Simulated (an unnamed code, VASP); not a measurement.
# CuRe2 in VASP and in the unnamed code

```xyz
3
Lattice="4.3680 0.0000 0.0000 -2.1840 3.7828 0.0000 0.0000 0.0000 2.6662" Properties=species:S:1:pos:R:3 pbc="T T T"
Cu    0.0000    0.0000    0.0000
Re    0.0000    2.5219    1.3331
Re    2.1840    1.2609    1.3331
```

Alike in both runs: task relaxation of cell and atoms; functional PBE; k mesh 12 × 12 × 18; occupations gaussian, width 0.1 eV; no spin polarisation.

|  | VASP | unnamed code |
| --- | --- | --- |
| version | VASP 6.6.1 | unnamed code |
| potentials or method | VASP PAW PBE potentials, release 64 (Cu, Re) | scalar-relativistic, plane waves, PAW |
| plane-wave cutoff (eV) | 600 | 420 |
| valence electrons in the cell | 25 | 49 |

```tsv
	VASP	unnamed code	unnamed code less VASP
gap on the k mesh at the Fermi level, each at its own relaxed structure (eV)	none	none	-
relaxed volume (Å³/atom)	14.73	14.66	-0.078
relaxed length of the cell vector where the two differ most in proportion (Å)	2.716	2.532	-0.1844
```

A gap of «none» marks a metal or a gap that the smearing closes. VASP's potentials hold 25 valence electrons a cell and the unnamed code's 49, so a difference there can come from the potentials and not from the codes.

Spin-orbit coupling is off throughout.

Cost of the runs:

|  | VASP | unnamed code |
| --- | --- | --- |
| wall time | not given | 103 s |
| run on | 1 core | 1 thread |
| processor | Intel Xeon Platinum 8488C (Sapphire Rapids) | Intel Xeon 6975P-C (Granite Rapids) |
| launch command | `mpirun -np 1 vasp_std > vasp.out` | `dft run input.yaml --threads 1 --pin off --max-ram 2560MiB --backend cpu --events-out ev --progress --plain --runs-dir out` |

Each run was timed once on a shared host, so it is rough. The unnamed code's time covers its whole relaxation, of 15 steps. The unnamed code was a development build. These times show the scale of the cost.
